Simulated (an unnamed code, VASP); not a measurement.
Two plane-wave programs on WC

```
W C
1.0
     2.89820    0.00000    0.00000
    -1.44910    2.50991    0.00000
     0.00000    0.00000    2.83140
W C
1 1
Direct
  0.00000 0.00000 0.00000
  0.66667 0.33333 0.50000
```

Alike in both runs: task electric field gradients; functional PBEsol; k mesh 18 × 18 × 16; occupations fermi-dirac, width 0.05 eV; collinear spin.

```csv
,VASP,unnamed code
version,VASP 6.6.1,unnamed code
potentials or method,"VASP PAW PBE potentials, release 64 (W_sv, C)","plane-wave PAW, scalar-relativistic"
plane-wave cutoff (eV),520,420
valence electrons in the cell,18,18
```

The unnamed code gave:

```
pressure (GPa)                                                : -0.5
traceless stress, the component that is largest in VASP (GPa) : -0.73
net moment per atom (μB)                                      : 0.00
size of Vzz on the site where it differs most (V/Å²)          : 138.3
```

Question: Which values does VASP return?

Answer: Pressure (GPa): 0.8; traceless stress, the component that is largest in VASP (GPa): -0.50; net moment per atom (μB): 0.00; size of Vzz on the site where it differs most (V/Å²): 142.7.

VASP's potentials were made for PBE, not for PBEsol. The unnamed code's warnings: seeded moment not kept.

Neither program's run includes spin-orbit coupling.

Time and hardware:

|  | VASP | unnamed code |
| --- | --- | --- |
| wall time | not given | 16 s |
| run on | 1 core | 1 thread |
| processor | Intel Xeon Platinum 8375C (Ice Lake) | Intel Xeon 6975P-C (Granite Rapids) |
| launch command | `mpirun -np 1 vasp_std > vasp.out` | `dft run input.yaml --threads 1 --pin off --max-ram 3072MiB --backend cpu --events-out ev --progress --plain --runs-dir out` |

Each run was timed once on a shared host, so it is rough. A run may also have computed things that aren't shown. The unnamed code was a development build.
